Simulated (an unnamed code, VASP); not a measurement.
## In3Sb2As: VASP beside the unnamed code

```
In Sb As
1.0
     5.73649    0.00000    0.00000
     0.00000    8.94170    0.00000
     0.00000    0.00000    3.13067
In Sb As
3 2 1
Cartesian
  0.0000 7.4514 0.0000
  0.0000 4.4708 0.0000
  0.0000 1.4903 0.0000
  2.8682 7.4514 0.7827
  2.8682 1.4903 0.7827
  2.8682 4.4708 0.7827
```

Alike in both runs: task relaxation of cell and atoms; functional PBE; k mesh 4 × 2 × 6; occupations gaussian, width 0.1 eV; no spin polarisation.

|  | VASP | unnamed code |
| --- | --- | --- |
| version | VASP 6.6.1 | unnamed code |
| potentials or method | VASP PAW PBE potentials, release 64 (In_d, Sb, As) | scalar-relativistic, plane waves, PAW |
| plane-wave cutoff (eV) | 600 | 420 |
| valence electrons in the cell | 54 | 84 |

VASP gave:

```
gap on the k mesh at the Fermi level, each at its own relaxed structure (eV)  : none
relaxed volume (Å³/atom)                                                      : 27.78
relaxed length of the cell vector where the two differ most in proportion (Å) : 6.122
```

Problem. Which values does the unnamed code return?

Solution. gap on the k mesh at the Fermi level, each at its own relaxed structure (eV): none; relaxed volume (Å³/atom): 27.66; relaxed length of the cell vector where the two differ most in proportion (Å): 6.104.

A gap of «none» marks a metal or a gap that the smearing closes. VASP's potentials hold 54 valence electrons a cell and the unnamed code's 84, so a difference there can come from the potentials and not from the codes.

Neither program's run includes spin-orbit coupling. Noted on VASP's run: too few bands were computed for a metal, which touches its energy and stress.

Time and hardware:

- unnamed code: 286 s of wall time on 1 thread of an Arm Neoverse V1, started by `dft run input.yaml --threads 1 --pin off --max-ram 2560MiB --backend cpu --events-out ev --progress --plain --runs-dir out`.

Each time is that of a single run on a host shared with other jobs, which can slow it. The unnamed code's time covers its whole relaxation, of 11 steps. The unnamed code was a development build. These times show the scale of the cost.
